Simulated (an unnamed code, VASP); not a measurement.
## MgCd2Se3 in VASP and in the unnamed code

```xyz
6
Lattice="3.8461 0.0000 0.0000 0.0000 3.8461 0.0000 0.0000 0.0000 11.5437" Properties=species:S:1:pos:R:3 pbc="T T T"
Mg    1.9230    1.9230    0.0000
Cd    1.9230    0.0000    6.8896
Cd    0.0000    1.9230    4.6541
Se    1.9230    0.0000    4.0800
Se    0.0000    1.9230    7.4637
Se    0.0000    0.0000    0.0000
```

Change from the starting cell: species swapped into the Hf2GaSb3 type (P-4m2, No. 115).

Alike in both runs: functional PBE; k mesh 10 × 10 × 4; occupations gaussian, width 0.02 eV; no spin polarisation.

The unnamed code relaxed the structure, and its values are those at the end. VASP's run is a single point on that final structure, the one shown.

|  | VASP | unnamed code |
| --- | --- | --- |
| version | VASP 6.6.1 | unnamed code |
| potentials or method | VASP PAW PBE potentials, release 64 (Mg, Cd, Se) | scalar-relativistic, plane waves, PAW |
| plane-wave cutoff (eV) | 520 | 420 |
| valence electrons in the cell | 44 | 98 |

The unnamed code gave:

- gap on the k mesh at the Fermi level (eV): 0.31
- least direct gap on the mesh (eV): 0.45
- pressure (GPa): 0.0
- rms of the force components (eV/Å): 0.001

Q: Estimate VASP's values.

A: gap on the k mesh at the Fermi level (eV): 0.30; least direct gap on the mesh (eV): 0.44; pressure (GPa): 0.2; rms of the force components (eV/Å): 0.014.

VASP's potentials hold 44 valence electrons a cell and the unnamed code's 98, so a difference there can come from the potentials and not from the codes.

Run times:

- unnamed code: 12 min of wall time on 1 thread of an Intel Xeon at 2.5 GHz (Skylake/Cascade Lake), started by `dft run input.yaml --threads 1 --pin off --max-ram 2560MiB --backend cpu --events-out ev --progress --plain --runs-dir out`.

Each time is that of a single run on a shared host, so it is rough. The unnamed code's time covers its whole relaxation, of 7 steps. The unnamed code was a development build. These times show the scale of the cost.
